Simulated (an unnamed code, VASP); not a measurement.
## One calculation of HfSiO4, two programs

```xyz
12
Lattice="-3.2767 3.2767 2.9822 3.2767 -3.2767 2.9822 3.2767 3.2767 -2.9822" Properties=species:S:1:pos:R:3 pbc="T T T"
Hf    0.0000    0.0000    0.0000
Hf    0.0000    3.2767    1.4911
Si    3.2767    0.0000    1.4911
Si    0.0000    0.0000    2.9822
O     3.2767    2.0636   -1.0784
O     4.4898    0.0000    0.4127
O     2.0636    0.0000    0.4127
O     0.0000    1.2131    1.9039
O     2.0636    3.2767    1.0784
O     3.2767    1.2131    2.5695
O     3.2767   -1.2131    2.5695
O     1.2131    0.0000    4.0606
```

Alike in both runs: task relaxation of cell and atoms; functional PBEsol; k mesh 6 × 6 × 6; occupations gaussian, width 0.02 eV; no spin polarisation.

|  | VASP | unnamed code |
| --- | --- | --- |
| version | VASP 6.6.1 | unnamed code |
| potentials or method | VASP PAW PBE potentials, release 64 (Hf_pv, Si, O) | scalar-relativistic, plane waves, PAW |
| plane-wave cutoff (eV) | 600 | 420 |
| valence electrons in the cell | 76 | 108 |

The unnamed code gave:

- gap on the k mesh at the Fermi level, each at its own relaxed structure (eV): 5.39
- relaxed volume (Å³/atom): 10.77
- relaxed length of the cell vector where the two differ most in proportion (Å): 5.528

Problem. Which values does VASP return?

Solution. gap on the k mesh at the Fermi level, each at its own relaxed structure (eV): 5.40; relaxed volume (Å³/atom): 10.68; relaxed length of the cell vector where the two differ most in proportion (Å): 5.513.

VASP's potentials were made for PBE, not for PBEsol. VASP's potentials hold 76 valence electrons a cell and the unnamed code's 108, so a difference there can come from the potentials and not from the codes.

Spin-orbit coupling is off throughout.

Cost of the runs:

|  | VASP | unnamed code |
| --- | --- | --- |
| wall time | not given | 14 s |
| run on | 1 core | 8 threads |
| processor | Intel Xeon 6975P-C (Granite Rapids) | AMD EPYC 9B14 (Zen 4) |
| launch command | `mpirun -np 1 vasp_std > vasp.out` | `dft run input.yaml --threads 8 --pin off --max-ram 16384MiB --backend cpu --events-out ev --progress --plain --runs-dir out` |

Each run was timed once on a host shared with other jobs, which can slow it. The unnamed code's time covers its whole relaxation, of 9 steps. The unnamed code was a development build.
